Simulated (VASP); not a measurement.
Write the native input for VASP 6.6.1 that does the following.

```
Task                   : single point
Functional             : LDA
Potentials or basis    : VASP PAW LDA potentials, release 64 (K_sv, Mg, F)
Cutoff                 : 520 eV
k mesh                 : 6 × 6 × 6
Occupations            : gaussian, width 0.01 eV
Spin                   : no spin polarisation
Dipole correction      : no
Further INCAR settings : ALGO = Normal; EDIFF = 1e-06; NBANDS = 24
```

The structure of KMgF3 lies in POSCAR:

```
KMgF3
1.0
    3.9802355502      0.0000000000      0.0000000000
    0.0000000000      3.9802355502      0.0000000000
    0.0000000000      0.0000000000      3.9802355502
K Mg F
1 1 3
Direct
    0.5000000000      0.5000000000      0.5000000000
    0.0000000000      0.0000000000      0.0000000000
    0.5000000000      0.0000000000      0.0000000000
    0.0000000000      0.5000000000      0.0000000000
    0.0000000000      0.0000000000      0.5000000000
```

The input as run:

INCAR

```
PREC = Accurate ; ENCUT = 520
EDIFF = 1E-6 ; ISMEAR = 0
SIGMA = 0.01 ; LREAL = F
LASPH = T ; NELM = 80
ALGO = Normal ; ISIF = 2
LWAVE = F ; LCHARG = T
GGA = CA ; LELF = T
LVHAR = T ; NBANDS = 24
```

KPOINTS

```
regular mesh
0
Gamma
  6 6 6
```

Potentials or basis: VASP PAW LDA potentials, release 64 (K_sv, Mg, F).

Run with:

```bash
$ cat potpaw_LDA.64/K_sv/POTCAR potpaw_LDA.64/Mg/POTCAR potpaw_LDA.64/F/POTCAR > POTCAR
$ mpirun -np 1 vasp_std > vasp.out
```

It gave:

The pressure is -5.0 GPa and the band gap on the k mesh is 6.99 eV (least direct gap 7.31 eV).

Caveat: the cell stands under tension.

Wall time 24 s on 1 thread of Intel(R) Xeon(R) Platinum 8259CL CPU @ 2.50GHz (Skylake/Cascade Lake) (shared host), peak memory 0.16 GiB.
